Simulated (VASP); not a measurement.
# Ca (P6_3/mmc) in VASP: notebook

Ca is run at these levels: PBE; tasks: single point, relaxation of cell and atoms.

Program: VASP 6.6.1. These are calculated values, not measurements. Logs are shortened: lines on timing, memory, paths and dates and some standing lists are left out, and cuts for length are marked.

## (1) The cell of the first run

The structure is hexagonal, space group P6_3/mmc (No. 194). The conventional cell has a = 3.905 Å, b = 3.905 Å, c = 6.416 Å, α = 90.00°, β = 90.00°, γ = 120.00°. Within 5.1 Å of Ca (site symmetry -6m2) lie 12 Ca at 3.90 to 3.92 Å.

This isn't the form of Ca at room conditions, which is fcc.

## (2) Single point, PBE

INCAR

```
SYSTEM = Ca
PREC = Accurate
ENCUT = 520
EDIFF = 1E-6
ISMEAR = 0
SIGMA = 0.1
LREAL = .FALSE.
LASPH = .TRUE.
NELM = 80
ALGO = Fast
ISIF = 2
LWAVE = .FALSE.
LCHARG = .FALSE.
GGA = PE
NBANDS = 17
```

KPOINTS

```
Automatic mesh
0
G
  12 12 8
  0 0 0
```

POSCAR

```
Ca
1.0
    3.9048109634      0.0000000000      0.0000000000
   -1.9524054817      3.3816654913      0.0000000000
    0.0000000000      0.0000000000      6.4156893943
Ca
2
Direct
    0.3333333333      0.6666666667      0.2500000000
    0.6666666667      0.3333333333      0.7500000000
```

Potentials or basis: VASP PAW PBE potentials, release 64 (Ca_sv).

The run is started by

```bash
$ cat potpaw_PBE.64/Ca_sv/POTCAR > POTCAR
$ mpirun -np 1 vasp_std > vasp.out
```

OUTCAR:

```text
SYSTEM = Ca
   PREC = Accurate
   ENCUT = 520
   EDIFF = 1E-6
   ISMEAR = 0
   LREAL = .FALSE.
   LASPH = .TRUE.
   NELM = 80
   ISIF = 2
   GGA = PE

 ion  position               nearest neighbor table
   1  0.333  0.667  0.250-
   2  0.667  0.333  0.750-

  LATTYP: Found a hexagonal cell.
 ALAT       =     3.9048109634
 C/A-ratio  =     1.6430217633

  Lattice vectors:

 A1 = (   3.9048109634,   0.0000000000,   0.0000000000)
 A2 = (  -1.9524054817,   3.3816654913,   0.0000000000)
 A3 = (   0.0000000000,   0.0000000000,   6.4156893943)

Analysis of symmetry for initial positions (statically):
=====================================================================
 Subroutine PRICEL returns:
 Original cell was already a primitive cell.

 Routine SETGRP: Setting up the symmetry group for a
 hexagonal supercell.

 Subroutine GETGRP returns: Found 24 space group operations
 (whereof 12 operations were pure point group operations)
 out of a pool of 24 trial point group operations.

The static configuration has the point symmetry D_3d.
 The point group associated with its full space group is D_6h.

Analysis of symmetry for dynamics (positions and initial velocities):
=====================================================================
 Subroutine PRICEL returns:
 Original cell was already a primitive cell.

 Routine SETGRP: Setting up the symmetry group for a
 hexagonal supercell.

 Subroutine GETGRP returns: Found 24 space group operations
 (whereof 12 operations were pure point group operations)
 out of a pool of 24 trial point group operations.

The dynamic configuration has the point symmetry D_3d.
 The point group associated with its full space group is D_6h.

 Subroutine INISYM returns: Found 24 space group operations
 (whereof 12 operations are pure point group operations),
 and found     1 'primitive' translations

----------------------------------------------------------------------------------------

                                     Primitive cell

  volume of cell :      84.7177

  direct lattice vectors                    reciprocal lattice vectors
     3.904810963  0.000000000  0.000000000     0.256094343  0.147856138  0.000000000
    -1.952405482  3.381665491  0.000000000     0.000000000  0.295712276  0.000000000
     0.000000000  0.000000000  6.415689394     0.000000000  0.000000000  0.155867895

  length of vectors
     3.904810963  3.904810963  6.415689394     0.295712276  0.295712276  0.155867895

  position of ions in fractional coordinates (direct lattice)
     0.333333333  0.666666667  0.250000000
     0.666666667  0.333333333  0.750000000

  ion indices of the primitive-cell ions
   primitive index   ion index
                 1           1
                 2           2

----------------------------------------------------------------------------------------

 KPOINTS: Automatic mesh

Automatic generation of k-mesh.
 Grid dimensions read from file:
 generate k-points for:   12   12    8

 Generating k-lattice:

  Cartesian coordinates                     Fractional coordinates (reciprocal lattice)
     0.021341195  0.012321345  0.000000000     0.083333333 -0.000000000  0.000000000
     0.000000000  0.024642690  0.000000000     0.000000000  0.083333333  0.000000000
     0.000000000  0.000000000  0.019483487     0.000000000  0.000000000  0.125000000

  Length of vectors
     0.024642690  0.024642690  0.019483487

  Shift w.r.t. Gamma in fractional coordinates (k-lattice)
     0.000000000  0.000000000  0.000000000

 Subroutine IBZKPT returns following result:
 ===========================================

 Found     95 irreducible k-points:

 Following reciprocal coordinates:
            Coordinates               Weight
  0.000000  0.000000  0.000000      1.000000
  0.083333  0.000000  0.000000      6.000000
  0.166667 -0.000000  0.000000      6.000000
  0.250000  0.000000  0.000000      6.000000
  0.333333  0.000000  0.000000      6.000000
  0.416667  0.000000  0.000000      6.000000
[... 16 lines left out ...]
  0.250000  0.000000  0.125000     12.000000
  0.333333  0.000000  0.125000     12.000000
 [... further k-points ...]
   k-points           NKPTS =     95   k-points in BZ     NKDIM =     95   number of bands    NBANDS=     17
   number of dos      NEDOS =    301   number of ions     NIONS =      2
   total plane-waves  NPLWV =  43200
   dimension x,y,z NGX =    30 NGY =   30 NGZ =   48
   dimension x,y,z NGXF=    60 NGYF=   60 NGZF=   96
   ions per type =               2
   NGX,Y,Z   is equivalent  to a cutoff of  12.77, 12.77, 12.44 a.u.
   NGXF,Y,Z  is equivalent  to a cutoff of  25.54, 25.54, 24.88 a.u.
 SYSTEM =  Ca
   PREC   = accura    normal or accurate (medium, high low for compatibility)
   ISTART =      0    job   : 0-new  1-cont  2-samecut
   ICHARG =      2    charge: 1-file 2-atom 10-const
   ISPIN  =      1    spin polarized calculation?
   LNONCOLLINEAR =      F non collinear calculations
   LSORBIT =      F    spin-orbit coupling
   LASPH  =      T    aspherical Exc in radial PAW
   ENCUT  =  520.0 eV  38.22 Ry    6.18 a.u.   7.26  7.26 11.93*2*pi/ulx,y,z
   NELM   =     80;   NELMIN=  2; NELMDL= -5     # of ELM steps
   EDIFF  = 0.1E-05   stopping-criterion for ELM
   LREAL  =      F    real-space projection
   EDIFFG = 0.1E-04   stopping-criterion for IOM
   NSW    =      0    number of steps for IOM
   IBRION =     -1    ionic relax: 0-MD 1-quasi-New 2-CG
   NFREE  =      0    steps in history (QN), initial steepest desc. (CG)
   ISIF   =      2    stress and relaxation
   ISYM   =      2    0-nonsym 1-usesym 2-fastsym
   POTIM  = 0.5000    time-step for ionic-motion
   TEBEG  =    0.0;   TEEND  =   0.0 temperature during run
   PSTRESS=    0.0 pullay stress
   NELECT =      20.0000    total number of electrons
   NUPDOWN=      -1.0000    fix difference up-down
   EMIN   =  10.00;   EMAX   =-10.00  energy-range for DOS
   EFERMI =   0.00;   METHOD = LEGACY
   ISMEAR =     0;   SIGMA  =   0.10  broadening in eV -4-tet -1-fermi 0-gaus
   EFERMI_NEDOS =   21; number of points for ismear=-14 and -15
   IALGO  =     68    algorithm
   IMIX   =      4    mixing-type and parameters
     AMIX     =   0.40;   BMIX     =  1.00
     AMIX_MAG =   1.60;   BMIX_MAG =  1.00
  volume/ion in A,a.u.               =      42.36       285.85
  Fermi-wavevector in a.u.,A,eV,Ry     =   1.011797  1.912020 13.928743  1.023734
  Thomas-Fermi vector in A             =   2.144868
   LORBIT       =      0    0 simple, 1 ext, 2 COOP (PROOUT), +10 PAW based schemes
   GGA     = PE    functional components
   LHFCALC =     F    Hartree Fock is set to
   AEXX    =    0.0000 exact exchange contribution
   IVDW    =     0    specifies the selected vdW correction
   LEPSILON=     F    determine dielectric tensor
   LRPA    =     F    only Hartree local field effects (RPA)
 non-spin polarized calculation
 RMM-DIIS sequential band-by-band and
 Gauss-broadening in eV      SIGMA  =   0.10
  energy-cutoff  :      520.00
  volume of cell :       84.72
 maximum number of plane-waves:      2301
 NGX is ok and might be reduce to    30
   NGX = 15   NGY = 15   NGZ = 23

 number of electron      19.9999992 magnetization

 Free energy of the ion-electron system (eV)
  ---------------------------------------------------
  ext. energy  EPLUGINS =         0.00000000
  ---------------------------------------------------
  free energy    TOTEN  =        -3.85791066 eV

  energy without entropy =       -3.84776113  energy(sigma->0) =       -3.85283589

 E-fermi :   2.0102     XC(G=0):  -7.7232

 val. band max:        1.9981721751   @ k =   0.3333   0.0000   0.0000
 cond. band min:       2.0175561220   @ k =   0.2500   0.0833   0.0000
 fundamental gap:      0.0193839469
 Fermi energy:         2.0102133734

 k-point     1 :       0.0000    0.0000    0.0000
  band No.  band energies     occupation
      1     -40.0681      2.00000
      2     -40.0551      2.00000
      3     -21.1155      2.00000
      4     -21.0065      2.00000
      5     -21.0065      2.00000
      6     -20.9882      2.00000
[... 9 lines left out ...]
     16       4.5755      0.00000
     17       4.9792      0.00000

 k-point     2 :       0.0833    0.0000    0.0000
  band No.  band energies     occupation
      1     -40.0673      2.00000
      2     -40.0547      2.00000
      3     -21.1124      2.00000
      4     -21.0135      2.00000
      5     -21.0087      2.00000
      6     -20.9955      2.00000
[... 9 lines left out ...]
     16       4.6532      0.00000
     17       4.8895      0.00000

 k-point     3 :       0.1667   -0.0000    0.0000
  band No.  band energies     occupation
      1     -40.0650      2.00000
      2     -40.0536      2.00000
      3     -21.1038      2.00000
      4     -21.0329      2.00000
      5     -21.0152      2.00000
      6     -21.0147      2.00000
[... 9 lines left out ...]
     16       4.6240      0.00000
     17       4.7260      0.00000

 k-point     4 :       0.2500    0.0000    0.0000
  band No.  band energies     occupation
      1     -40.0618      2.00000
      2     -40.0522      2.00000
      3     -21.0910      2.00000
      4     -21.0595      2.00000
      5     -21.0416      2.00000
      6     -21.0226      2.00000
[... 9 lines left out ...]
     16       4.8950      0.00000
     17       5.1542      0.00000

 k-point     5 :       0.3333    0.0000    0.0000
  band No.  band energies     occupation
      1     -40.0585      2.00000
      2     -40.0510      2.00000
      3     -21.0863      2.00000
      4     -21.0760      2.00000
      5     -21.0675      2.00000
      6     -21.0303      2.00000
[... 9 lines left out ...]
     16       5.2292      0.00000
     17       5.4054      0.00000

 k-point     6 :       0.4167    0.0000    0.0000
  band No.  band energies     occupation
      1     -40.0557      2.00000
      2     -40.0504      2.00000
      3     -21.1061      2.00000
      4     -21.0861      2.00000
      5     -21.0622      2.00000
      6     -21.0359      2.00000
[... 9 lines left out ...]
     16       5.6548      0.00000
     17       5.8971      0.00000

 k-point     7 :       0.5000    0.0000    0.0000
  band No.  band energies     occupation
      1     -40.0546      2.00000
      2     -40.0503      2.00000
      3     -21.1133      2.00000
      4     -21.0929      2.00000
      5     -21.0558      2.00000
      6     -21.0379      2.00000
[... 9 lines left out ...]
     16       6.0587      0.00000
     17       6.1542      0.00000

 k-point     8 :       0.0833    0.0833    0.0000
  band No.  band energies     occupation
      1     -40.0657      2.00000
      2     -40.0539      2.00000
      3     -21.1066      2.00000
      4     -21.0255      2.00000
      5     -21.0163      2.00000
      6     -21.0058      2.00000
[... 9 lines left out ...]
     16       4.6466      0.00000
     17       4.7887      0.00000
[... 203 lines left out ...]
      1     -40.0513      2.00000
      2     -40.0513      2.00000
      3     -21.0903      2.00000
      4     -21.0718      2.00000
      5     -21.0718      2.00000
      6     -21.0513      2.00000
[... 9 lines left out ...]
     16       5.6807      0.00000
     17       5.8537      0.00000

 k-point    20 :       0.0000    0.0000    0.1250
  band No.  band energies     occupation
      1     -40.0676      2.00000
      2     -40.0556      2.00000
      3     -21.1104      2.00000
      4     -21.0058      2.00000
      5     -21.0058      2.00000
      6     -20.9889      2.00000
[... 9 lines left out ...]
     16       4.5375      0.00000
     17       5.0480      0.00000

 k-point    21 :       0.0833    0.0000    0.1250
  band No.  band energies     occupation
      1     -40.0668      2.00000
      2     -40.0552      2.00000
      3     -21.1077      2.00000
      4     -21.0127      2.00000
      5     -21.0080      2.00000
      6     -20.9976      2.00000
[... 9 lines left out ...]
     16       4.6051      0.00000
     17       4.9739      0.00000

 k-point    22 :       0.1667   -0.0000    0.1250
  band No.  band energies     occupation
      1     -40.0646      2.00000
      2     -40.0540      2.00000
      3     -21.1001      2.00000
      4     -21.0315      2.00000
      5     -21.0177      2.00000
      6     -21.0138      2.00000
[... 9 lines left out ...]
     16       4.7381      0.00000
     17       4.8994      0.00000

 k-point    23 :       0.2500    0.0000    0.1250
  band No.  band energies     occupation
      1     -40.0615      2.00000
      2     -40.0526      2.00000
      3     -21.0903      2.00000
      4     -21.0561      2.00000
      5     -21.0439      2.00000
      6     -21.0216      2.00000
[... 9 lines left out ...]
     16       4.9463      0.00000
     17       4.9741      0.00000

 k-point    24 :       0.3333    0.0000    0.1250
  band No.  band energies     occupation
      1     -40.0582      2.00000
      2     -40.0513      2.00000
      3     -21.0926      2.00000
      4     -21.0723      2.00000
      5     -21.0641      2.00000
      6     -21.0292      2.00000
[... 9 lines left out ...]
     16       5.2533      0.00000
     17       5.4079      0.00000

 [... further k-points ...]
[... 5 lines left out ...]
  --------------------------------------------------------------------------------------
  -------------------------------------------------------------------------------------
  Total        0.0051517      0.0051517      0.0113646      0.0000000     -0.0000000      0.0000000
  in kB        0.0974280      0.0974280      0.2149260      0.0000000     -0.0000000      0.0000000
  external PRESSURE =       0.1365940 kB  Pullay stress =       0.0000000 kB

 VOLUME and BASIS-vectors are now :
 -----------------------------------------------------------------------------
  energy-cutoff  :      520.00
  volume of cell :       84.72
      direct lattice vectors                 reciprocal lattice vectors
     3.904810963  0.000000000  0.000000000     0.256094343  0.147856138  0.000000000
    -1.952405482  3.381665491  0.000000000     0.000000000  0.295712276  0.000000000
     0.000000000  0.000000000  6.415689394     0.000000000  0.000000000  0.155867895

 POSITION                                       TOTAL-FORCE (eV/Angst)
 -----------------------------------------------------------------------------------
     -0.00000      2.25444      1.60392        -0.000000     -0.000000      0.000000
      1.95241      1.12722      4.81177         0.000000      0.000000      0.000000
 -----------------------------------------------------------------------------------
    total drift:                               -0.000000      0.000000     -0.000000

  FREE ENERGIE OF THE ION-ELECTRON SYSTEM (eV)
  ---------------------------------------------------
  free  energy   TOTEN  =        -3.8579106587 eV

  energy  without entropy=       -3.8477611263  energy(sigma->0) =       -3.85283589
```

Run time: 4.4 min. Hardware: 1 thread of Oxide Virtual Turin-like, shared host; peak memory 0.23 GiB.

Results:

- Free energy: -3.8579 eV
- Pressure: 0.0 GPa
- Band gap on the k mesh: zero (bands 10 and 11 overlap by 0.51 eV)

Levels at points of the mesh, in eV from the Fermi level:
| k point | band 6 | band 7 | band 8 | band 9 | band 10 | band 11 | band 12 | band 13 | band 14 | band 15 |
| --- | --- | --- | --- | --- | --- | --- | --- | --- | --- | --- |
| (0.00, 0.00, 0.00) | -23.00 | -23.00 | -22.99 | -4.09 | -1.08 | -0.25 | 2.23 | 2.26 | 2.26 | 2.56 |
| (0.50, 0.00, 0.00) | -23.05 | -23.02 | -23.02 | -1.14 | -0.72 | 0.19 | 0.35 | 1.34 | 1.88 | 2.18 |
| (0.00, 0.00, 0.50) | -23.01 | -23.01 | -23.01 | -3.08 | -3.08 | 1.35 | 1.35 | 2.25 | 2.25 | 2.25 |
| (0.50, 0.00, 0.50) | -23.03 | -23.03 | -23.03 | -0.71 | -0.71 | 0.07 | 0.07 | 1.42 | 1.42 | 2.84 |

## (3) Relaxation of cell and atoms, PBE

INCAR

```
SYSTEM = Ca
PREC = Accurate ; ENCUT = 600
EDIFF = 1E-7 ; ISMEAR = 0
SIGMA = 0.1 ; LREAL = .FALSE.
LASPH = .TRUE. ; NELM = 100
ALGO = Fast ; ISIF = 3
LWAVE = .FALSE. ; LCHARG = .FALSE.
GGA = PE ; IBRION = 2
NSW = 80 ; EDIFFG = -0.01
```

KPOINTS

```
regular mesh
0
G
  12 12 8
  0 0 0
```

POSCAR

```
Ca
1.0
    3.8802907043      0.0000000000      0.0000000000
   -1.9401453521      3.3604303240      0.0000000000
    0.0000000000      0.0000000000      6.4848757569
Ca
2
Direct
    0.3333333333      0.6666666667      0.2500000000
    0.6666666667      0.3333333333      0.7500000000
```

Potentials or basis: VASP PAW PBE potentials, release 64 (Ca_sv).

The run is started by

```bash
$ cat potpaw_PBE.64/Ca_sv/POTCAR > POTCAR
$ mpirun -np 1 vasp_std > vasp.out
```

Wall time 10 min (1 thread of Oxide Virtual Turin-like, shared host); peak memory 0.28 GiB.

It converged, with:

| Item | Value |
| --- | --- |
| Free energy | -3.8578 eV |
| Relaxed volume | 42.49 Å³/atom |
| Relaxed cell | a = 3.909 Å, b = 3.909 Å, c = 6.423 Å, α = 90.00°, β = 90.00°, γ = 120.00° |
| Space group after relaxing (to 0.1 Å) | P6_3/mmc (No. 194) |
| Energy gained by relaxing | 0.8 meV/atom |
| Ionic steps | 3 |
| Pressure after relaxing | 0.0 GPa |
| Band gap on the k mesh | zero (bands 10 and 11 overlap by 0.51 eV) |

The path:
```
step  energy change (eV)  largest force (eV/Å)  pressure (GPa)  volume (Å³)
   1              0.0000                0.0000            0.05        84.56
   2             -0.0011                0.0000            0.03        84.73
   3             -0.0016                0.0000           -0.02        84.98
```

Final structure:
```cif
data_structure
_symmetry_space_group_name_H-M 'P 1'
_symmetry_Int_Tables_number 1
_cell_length_a 3.9086
_cell_length_b 3.9086
_cell_length_c 6.4231
_cell_angle_alpha 90.000
_cell_angle_beta 90.000
_cell_angle_gamma 120.000
_cell_volume 84.98
loop_
_atom_site_label
_atom_site_type_symbol
_atom_site_fract_x
_atom_site_fract_y
_atom_site_fract_z
_atom_site_occupancy
Ca1 Ca 0.33333 0.66667 0.25000 1
Ca2 Ca 0.66667 0.33333 0.75000 1
```

Levels at points of the mesh, in eV from the Fermi level:
```
           k point  band 6  band 7  band 8  band 9  band 10  band 11  band 12  band 13  band 14
(0.00, 0.00, 0.00)  -23.01  -23.01  -23.00   -4.08    -1.08    -0.26     2.23     2.26     2.26
(0.50, 0.00, 0.00)  -23.06  -23.03  -23.03   -1.14    -0.72     0.19     0.35     1.33     1.88
(0.00, 0.00, 0.50)  -23.02  -23.02  -23.02   -3.07    -3.07     1.35     1.35     2.25     2.25
(0.50, 0.00, 0.50)  -23.04  -23.04  -23.04   -0.71    -0.71     0.07     0.07     1.42     1.42
```
